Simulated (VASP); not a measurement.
# InO in VASP: single point with r2SCAN

Aim: the single point of InO with r2SCAN.

All numbers are computed with VASP 6.6.1; they aren't measurements. Logs are shortened: lines on timing, memory, paths and dates and some standing lists are left out, and cuts for length are marked.

### Step 1. The cell of the first run

The cell holds a slab with vacuum, 4 atoms: a = 3.454 Å, b = 3.454 Å, c = 15.877 Å, α = 90.00°, β = 90.00°, γ = 120.00°.

### Step 2. Single point, r2SCAN

Input file POSCAR:

```
InO
1.0
    3.4536140000      0.0000000000      0.0000000000
   -1.7268070000      2.9909174589      0.0000000000
    0.0000000000      0.0000000000     15.8771000000
In O
2 2
Direct
    0.6666670000      0.3333330000      0.5900210000
    0.6666670000      0.3333330000      0.4099790000
    0.0000000000      0.0000000000      0.6398670000
    0.0000000000      0.0000000000      0.3601330000
```

Input file INCAR.step1:

```
SYSTEM = InO
  ALGO = Normal
  EDIFF = 1E-5
  ENCUT = 1480
  GGA = PE
  GGA_COMPAT = .False.
  ISMEAR = 0
  LASPH = .True.
  LCHARG = .False.
  LREAL = .False.
  LWAVE = .True.
  NBANDS = 27
  NELM = 120
  PREC = Accurate
  SIGMA = 0.01
```

Input file INCAR.step2:

```
SYSTEM = InO
  ALGO = Normal
  EDIFF = 1E-6
  ENCUT = 1480
  GGA_COMPAT = .False.
  ISIF = 2
  ISMEAR = 0
  ISTART = 1
  LASPH = .True.
  LCHARG = .False.
  LMIXTAU = .True.
  LREAL = .False.
  LWAVE = .False.
  METAGGA = R2SCAN
  NBANDS = 27
  NELM = 120
  PREC = Accurate
  SIGMA = 0.01
```

Input file KPOINTS:

```
k-points
0
Gamma
  6 6 1
  0 0 0
```

Potentials or basis: VASP PAW PBE potentials, release 64 (In_d, O_h).

Launch:

```bash
$ cat potpaw_PBE.64/In_d/POTCAR potpaw_PBE.64/O_h/POTCAR > POTCAR
$ cp INCAR.step1 INCAR
$ mpirun -np 1 vasp_std > vasp.out
$ cp INCAR.step2 INCAR
$ mpirun -np 1 vasp_std > vasp.out
```

OUTCAR:

```text
SYSTEM = InO
   EDIFF = 1E-6
   ENCUT = 1480
   ISIF = 2
   ISMEAR = 0
   ISTART = 1
   LASPH = .True.
   LREAL = .False.
   METAGGA = R2SCAN
   NELM = 120
   PREC = Accurate

 ion  position               nearest neighbor table
   1  0.667  0.333  0.590-   3 2.15   3 2.15   3 2.15   2 2.86
   2  0.667  0.333  0.410-   4 2.15   4 2.15   4 2.15   1 2.86
   3  0.000  0.000  0.640-   1 2.15   1 2.15   1 2.15
   4  0.000  0.000  0.360-   2 2.15   2 2.15   2 2.15

  LATTYP: Found a hexagonal cell.
 ALAT       =     3.4536140000
 C/A-ratio  =     4.5972421933

  Lattice vectors:

 A1 = (   3.4536140000,   0.0000000000,   0.0000000000)
 A2 = (  -1.7268070000,   2.9909174589,   0.0000000000)
 A3 = (   0.0000000000,   0.0000000000,  15.8771000000)

Analysis of symmetry for initial positions (statically):
=====================================================================
 Subroutine PRICEL returns:
 Original cell was already a primitive cell.

 Routine SETGRP: Setting up the symmetry group for a
 hexagonal supercell.

 Subroutine GETGRP returns: Found 12 space group operations
 (whereof 12 operations were pure point group operations)
 out of a pool of 24 trial point group operations.

The static configuration has the point symmetry D_3h.

Analysis of symmetry for dynamics (positions and initial velocities):
=====================================================================
 Subroutine PRICEL returns:
 Original cell was already a primitive cell.

 Routine SETGRP: Setting up the symmetry group for a
 hexagonal supercell.

 Subroutine GETGRP returns: Found 12 space group operations
 (whereof 12 operations were pure point group operations)
 out of a pool of 24 trial point group operations.

The dynamic configuration has the point symmetry D_3h.

 Subroutine INISYM returns: Found 12 space group operations
 (whereof 12 operations are pure point group operations),
 and found     1 'primitive' translations

----------------------------------------------------------------------------------------

                                     Primitive cell

  volume of cell :     164.0021

  direct lattice vectors                    reciprocal lattice vectors
     3.453614000  0.000000000  0.000000000     0.289551757  0.167172785  0.000000000
    -1.726807000  2.990917459  0.000000000     0.000000000  0.334345569  0.000000000
     0.000000000  0.000000000 15.877100000     0.000000000  0.000000000  0.062983794

  length of vectors
     3.453614000  3.453614000 15.877100000     0.334345569  0.334345569  0.062983794

  position of ions in fractional coordinates (direct lattice)
     0.666667000  0.333333000  0.590021000
     0.666667000  0.333333000  0.409979000
     0.000000000  0.000000000  0.639867000
     0.000000000  0.000000000  0.360133000

  ion indices of the primitive-cell ions
   primitive index   ion index
                 1           1
                 2           2
                 3           3
                 4           4

----------------------------------------------------------------------------------------

 KPOINTS: k-points

Automatic generation of k-mesh.
 Grid dimensions read from file:
 generate k-points for:    6    6    1

 Generating k-lattice:

  Cartesian coordinates                     Fractional coordinates (reciprocal lattice)
     0.048258626  0.027862131  0.000000000     0.166666667  0.000000000  0.000000000
     0.000000000  0.055724262  0.000000000     0.000000000  0.166666667  0.000000000
     0.000000000  0.000000000  0.062983794     0.000000000  0.000000000  1.000000000

  Length of vectors
     0.055724262  0.055724262  0.062983794

  Shift w.r.t. Gamma in fractional coordinates (k-lattice)
     0.000000000  0.000000000  0.000000000

 Subroutine IBZKPT returns following result:
 ===========================================

 Found      7 irreducible k-points:

 Following reciprocal coordinates:
            Coordinates               Weight
  0.000000  0.000000  0.000000      1.000000
  0.166667 -0.000000  0.000000      6.000000
  0.333333 -0.000000  0.000000      6.000000
  0.500000  0.000000  0.000000      3.000000
  0.166667  0.166667  0.000000      6.000000
  0.333333  0.166667  0.000000     12.000000
  0.333333  0.333333  0.000000      2.000000
   k-points           NKPTS =      7   k-points in BZ     NKDIM =      7   number of bands    NBANDS=     27
   number of dos      NEDOS =    301   number of ions     NIONS =      4
   total plane-waves  NPLWV = 460800
   dimension x,y,z NGX =    48 NGY =   48 NGZ =  200
   dimension x,y,z NGXF=    96 NGYF=   96 NGZF=  400
   ions per type =               2   2
   NGX,Y,Z   is equivalent  to a cutoff of  23.11, 23.11, 20.94 a.u.
   NGXF,Y,Z  is equivalent  to a cutoff of  46.21, 46.21, 41.88 a.u.
 SYSTEM =  InO
   PREC   = accura    normal or accurate (medium, high low for compatibility)
   ISTART =      1    job   : 0-new  1-cont  2-samecut
   ICHARG =      0    charge: 1-file 2-atom 10-const
   ISPIN  =      1    spin polarized calculation?
   LNONCOLLINEAR =      F non collinear calculations
   LSORBIT =      F    spin-orbit coupling
   LASPH  =      T    aspherical Exc in radial PAW
   ENCUT  = 1480.0 eV 108.78 Ry   10.43 a.u.  10.83 10.83 49.80*2*pi/ulx,y,z
   NELM   =    120;   NELMIN=  2; NELMDL=  0     # of ELM steps
   EDIFF  = 0.1E-05   stopping-criterion for ELM
   LREAL  =      F    real-space projection
[... 7 lines left out ...]
   TEBEG  =    0.0;   TEEND  =   0.0 temperature during run
   PSTRESS=    0.0 pullay stress
   NELECT =      38.0000    total number of electrons
   NUPDOWN=      -1.0000    fix difference up-down
   EMIN   =  10.00;   EMAX   =-10.00  energy-range for DOS
   EFERMI =   0.00;   METHOD = LEGACY
   ISMEAR =     0;   SIGMA  =   0.01  broadening in eV -4-tet -1-fermi 0-gaus
   EFERMI_NEDOS =   21; number of points for ismear=-14 and -15
   IALGO  =     38    algorithm
   IMIX   =      4    mixing-type and parameters
     AMIX     =   0.40;   BMIX     =  1.00
     AMIX_MAG =   1.60;   BMIX_MAG =  1.00
  volume/ion in A,a.u.               =      41.00       276.69
  Fermi-wavevector in a.u.,A,eV,Ry     =   1.005510  1.900138 13.756165  1.011050
  Thomas-Fermi vector in A             =   2.138194
   LORBIT       =      0    0 simple, 1 ext, 2 COOP (PROOUT), +10 PAW based schemes
   METAGGA = R2SCAN    functional components
   LHFCALC =     F    Hartree Fock is set to
   AEXX    =    0.0000 exact exchange contribution
   IVDW    =     0    specifies the selected vdW correction
   LEPSILON=     F    determine dielectric tensor
   LRPA    =     F    only Hartree local field effects (RPA)
 non-spin polarized calculation
 Gauss-broadening in eV      SIGMA  =   0.01
  energy-cutoff  :     1480.00
  volume of cell :      164.00
 maximum number of plane-waves:     21219
 NGX is ok and might be reduce to    48

 number of electron      38.0000000 magnetization

 Free energy of the ion-electron system (eV)
  ---------------------------------------------------
  ext. energy  EPLUGINS =         0.00000000
  ---------------------------------------------------
  free energy    TOTEN  =       -62.12694998 eV

  energy without entropy =      -62.12694998  energy(sigma->0) =      -62.12694998

 E-fermi :  -1.6562     XC(G=0):  -4.9602

 val. band max:       -1.7917155126   @ k =   0.3333   0.3333   0.0000
 cond. band min:      -1.0792693984   @ k =   0.0000   0.0000   0.0000
 fundamental gap:      0.7124461141
 Fermi energy:        -1.6562250851

 k-point     1 :       0.0000    0.0000    0.0000
  band No.  band energies     occupation
      1     -20.4745      2.00000
      2     -20.4568      2.00000
      3     -15.7699      2.00000
      4     -15.7699      2.00000
      5     -15.7219      2.00000
      6     -15.7219      2.00000
[... 19 lines left out ...]
     26       8.1335      0.00000
     27       8.1336      0.00000

 k-point     2 :       0.1667   -0.0000    0.0000
  band No.  band energies     occupation
      1     -20.4398      2.00000
      2     -20.4254      2.00000
      3     -15.8083      2.00000
      4     -15.7101      2.00000
      5     -15.6519      2.00000
      6     -15.6376      2.00000
[... 19 lines left out ...]
     26       7.4170      0.00000
     27       7.7170      0.00000

 k-point     3 :       0.3333   -0.0000    0.0000
  band No.  band energies     occupation
      1     -20.3838      2.00000
      2     -20.3741      2.00000
      3     -15.7770      2.00000
      4     -15.6404      2.00000
      5     -15.5938      2.00000
      6     -15.5225      2.00000
[... 19 lines left out ...]
     26       7.1497      0.00000
     27       8.2316      0.00000

 k-point     4 :       0.5000    0.0000    0.0000
  band No.  band energies     occupation
      1     -20.3626      2.00000
      2     -20.3542      2.00000
      3     -15.7649      2.00000
      4     -15.6329      2.00000
      5     -15.6074      2.00000
      6     -15.5166      2.00000
[... 19 lines left out ...]
     26       7.6595      0.00000
     27       8.7264      0.00000

 k-point     5 :       0.1667    0.1667    0.0000
  band No.  band energies     occupation
      1     -20.3958      2.00000
      2     -20.3853      2.00000
      3     -15.7879      2.00000
      4     -15.6662      2.00000
      5     -15.5844      2.00000
      6     -15.5699      2.00000
[... 19 lines left out ...]
     26       6.5641      0.00000
     27       8.1018      0.00000

 k-point     6 :       0.3333    0.1667    0.0000
  band No.  band energies     occupation
      1     -20.3612      2.00000
      2     -20.3533      2.00000
      3     -15.7469      2.00000
      4     -15.6805      2.00000
      5     -15.5859      2.00000
      6     -15.5124      2.00000
[... 19 lines left out ...]
     26       8.0166      0.00000
     27       8.7710      0.00000

 k-point     7 :       0.3333    0.3333    0.0000
  band No.  band energies     occupation
      1     -20.3506      2.00000
      2     -20.3436      2.00000
      3     -15.7172      2.00000
      4     -15.7158      2.00000
      5     -15.5680      2.00000
      6     -15.5152      2.00000
[... 19 lines left out ...]
     26       7.9203      0.00000
     27       8.6348      0.00000

------------------------ aborting loop because EDIFF is reached ----------------------------------------

  FORCE on cell =-STRESS in cart. coord.  units (eV):
  Direction    XX          YY          ZZ          XY          YZ          ZX
  --------------------------------------------------------------------------------------
  -------------------------------------------------------------------------------------
  Total       -1.8904652     -1.8904652     -1.0082473      0.0000000      0.0000000      0.0000000
  in kB      -18.4684250    -18.4684250     -9.8498187      0.0000000      0.0000000      0.0000000
  external PRESSURE =     -15.5955562 kB  Pullay stress =       0.0000000 kB

 VOLUME and BASIS-vectors are now :
 -----------------------------------------------------------------------------
  energy-cutoff  :     1480.00
  volume of cell :      164.00
      direct lattice vectors                 reciprocal lattice vectors
     3.453614000  0.000000000  0.000000000     0.289551757  0.167172785  0.000000000
    -1.726807000  2.990917459  0.000000000     0.000000000  0.334345569  0.000000000
     0.000000000  0.000000000 15.877100000     0.000000000  0.000000000  0.062983794

 POSITION                                       TOTAL-FORCE (eV/Angst)
 -----------------------------------------------------------------------------------
      1.72681      0.99697      9.36782         0.000000      0.000000      0.194331
      1.72681      0.99697      6.50928        -0.000000      0.000000     -0.194331
      0.00000      0.00000     10.15923         0.000000      0.000000     -0.339046
      0.00000      0.00000      5.71787         0.000000      0.000000      0.339046
 -----------------------------------------------------------------------------------
    total drift:                               -0.000893      0.000516      0.000000

  FREE ENERGIE OF THE ION-ELECTRON SYSTEM (eV)
  ---------------------------------------------------
  free  energy   TOTEN  =       -62.1269499750 eV

  energy  without entropy=      -62.1269499750  energy(sigma->0) =      -62.12694998
```

Wall time 19 min (1 thread of AMD EPYC 7R43 (Zen 3), shared host); peak memory 1 GiB.

What came out:

```
Free energy            : -62.1269 eV
Largest force          : 0.339 eV/Å
Band gap on the k mesh : 0.71 eV (least direct gap 1.45 eV)
```

Forces in eV/Å, atoms in the order of the input:
```
In   0.000  0.000  0.194
In   0.000  0.000 -0.194
O    0.000  0.000 -0.339
O    0.000  0.000  0.339
```

Caveat: there is no dipole correction, which matters where the two faces differ; the PAW data sets were made with another functional, which shifts forces and pressure a little; spin-orbit coupling is left out, which moves the levels of the heavy elements.
